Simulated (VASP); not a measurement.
A run of VASP 6.6.1 is set up as follows.

The input INCAR:

```
SYSTEM = MgSe
PREC = Accurate
ENCUT = 600
EDIFF = 1E-6
ISMEAR = 0
SIGMA = 0.01
LREAL = .False.
LASPH = .True.
NELM = 120
ALGO = Normal
ISIF = 2
LWAVE = .False.
LCHARG = .False.
GGA = PS
NBANDS = 11
GGA_COMPAT = .False.
```

File KPOINTS:

```
regular mesh
0
Gamma
  4 4 4
  0 0 0
```

POSCAR

```
MgSe
1.0
   -0.0286490159      2.9695675987      2.9982166146
    2.9695675987     -0.0286490159      2.9982166146
    2.9409185828      2.9409185828      0.0000000000
Mg Se
1 1
Direct
   -0.0018018244     -0.0018018244      0.0018018244
    0.2518018244      0.2518018244      0.2481981756
```

Potentials or basis: VASP PAW PBE potentials, release 64 (Mg, Se).

The run is started by

```sh
$ cat potpaw_PBE.64/Mg/POTCAR potpaw_PBE.64/Se/POTCAR > POTCAR
$ mpirun -np 1 vasp_std > vasp.out
```

Task: What does it give for the band gap on the k mesh?

Result: 2.40 eV, direct.

Task: Predict the pressure.

Result: -0.4 GPa.

Stress tensor (GPa, compression positive):
```
-0.33  0.46  0.00
 0.46 -0.33  0.00
 0.00  0.00 -0.52
```

Caveat: the k points lie up to 0.46 Å⁻¹ apart; the PAW data sets were made with another functional, which shifts forces and pressure a little. Expect the measured gap to be larger: semilocal functionals such as PBEsol lack the derivative discontinuity.

The PBEsol single point behind this (2 atoms in its input) took 20 s on one MPI rank of AMD EPYC 7R13. The host was shared with other jobs.
